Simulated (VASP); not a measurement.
Here is a VASP 6.6.1 calculation.

INCAR

```
PREC     = Accurate       # precision mode
ENCUT    = 520            # plane-wave cutoff, eV
EDIFF    = 1E-6           # SCF threshold, eV
ISMEAR   = 0              # smearing method
SIGMA    = 0.01           # smearing width, eV
LREAL    = F              # projectors in reciprocal space
LASPH    = T              # aspherical terms in the spheres
NELM     = 60             # most SCF steps
ALGO     = Normal         # electronic algorithm
ISIF     = 2              # what is computed and relaxed
LWAVE    = F              # write WAVECAR
LCHARG   = F              # write CHGCAR
GGA      = PE             # functional
NBANDS   = 21             # bands
```

The input KPOINTS:

```
Automatic mesh
0
Gamma
  6 6 4
```

File POSCAR:

```
AlGaAs2
1.0
    4.1414377431      0.0000000000      0.0000000000
    0.0000000000      4.1414377431      0.0000000000
    0.0000000000      0.0000000000      5.8345416291
Al As Ga
1 2 1
Direct
    0.0000000000      0.0000000000      0.0000000000
    0.0000000000      0.5000000000      0.2483757772
    0.5000000000      0.0000000000      0.7516242228
    0.5000000000      0.5000000000      0.5000000000
```

Potentials or basis: VASP PAW PBE potentials, release 64 (Al, As, Ga_d).

Run with:

```bash
$ cat potpaw_PBE.64/Al/POTCAR potpaw_PBE.64/As/POTCAR potpaw_PBE.64/Ga_d/POTCAR > POTCAR
$ mpirun -np 1 vasp_std > vasp.out
```

What does it give for the band gap on the k mesh?

0.49 eV, direct.

What does it give for the largest force?

0.023 eV/Å.

Forces in eV/Å, atoms in the order of the input:
```
Al   0.000  0.000  0.000
As   0.000  0.000 -0.023
As   0.000  0.000  0.023
Ga   0.000  0.000  0.000
```

 A k mesh can miss the band edges.

The PBE single point behind this (4 atoms in its input) took 30 s of wall time on one MPI rank of AMD EPYC 9R45 (Zen 5). The host was shared with other jobs.
